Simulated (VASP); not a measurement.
The system is Cd3SeS2.

```
CELL_PARAMETERS angstrom
6.58993 0.00000 0.00000
-3.29497 5.70705 0.00000
0.00000 0.00000 3.70148
ATOMIC_POSITIONS crystal
Cd 0.50000 0.00000 0.50000
Cd 0.50000 0.50000 0.50000
Cd 0.00000 0.50000 0.50000
Se 0.00000 0.00000 0.00000
S 0.33333 0.66667 0.00000
S 0.66667 0.33333 0.00000
```

The cell was generated, and may not be a known phase.

* Program: VASP 6.6.1
* Task: relaxation of cell and atoms
* Functional: PBE
* Potentials or basis: VASP PAW PBE potentials, release 64 (Cd, Se, S)
* Cutoff: 600 eV
* k mesh: 6 × 6 × 10
* Occupations: gaussian, width 0.1 eV
* Spin: no spin polarisation

At the start: pressure 2.2 GPa; volume 23.20 Å³/atom.

How do energy, volume and symmetry change on relaxing?

Over 6 steps the energy falls by 44.5 meV/atom and the volume is 24.66 Å³/atom (+6.3 %); space group P6/mmm (No. 191, to 0.1 Å) before and after.

The path:
```tsv
step	energy change (eV)	largest force (eV/Å)	pressure (GPa)	volume (Å³)
1	0.0000	0.0000	2.20	139.21
2	-0.2181	0.0000	0.25	145.61
3	-0.2593	0.0000	-0.84	150.23
4	-0.2594	0.0000	-0.78	149.92
5	-0.2666	0.0000	0.21	147.38
6	-0.2673	0.0000	-0.01	147.93
```

Final structure:
```cif
data_structure
_symmetry_space_group_name_H-M 'P 1'
_symmetry_Int_Tables_number 1
_cell_length_a 6.9454
_cell_length_b 6.9454
_cell_length_c 3.5411
_cell_angle_alpha 90.000
_cell_angle_beta 90.000
_cell_angle_gamma 120.000
_cell_volume 147.93
loop_
_atom_site_label
_atom_site_type_symbol
_atom_site_fract_x
_atom_site_fract_y
_atom_site_fract_z
_atom_site_occupancy
Cd1 Cd 0.50000 0.00000 0.50000 1
Cd2 Cd 0.50000 0.50000 0.50000 1
Cd3 Cd 0.00000 0.50000 0.50000 1
Se1 Se 0.00000 0.00000 0.00000 1
S1 S 0.33333 0.66667 0.00000 1
S2 S 0.66667 0.33333 0.00000 1
```

Time and hardware: the PBE cell relaxation behind this (6 atoms in its input) needed 14 min of wall time on one MPI rank of AMD EPYC 9R14 (Zen 4). Command: `mpirun -np 1 vasp_std > vasp.out`. The host was shared with other jobs.
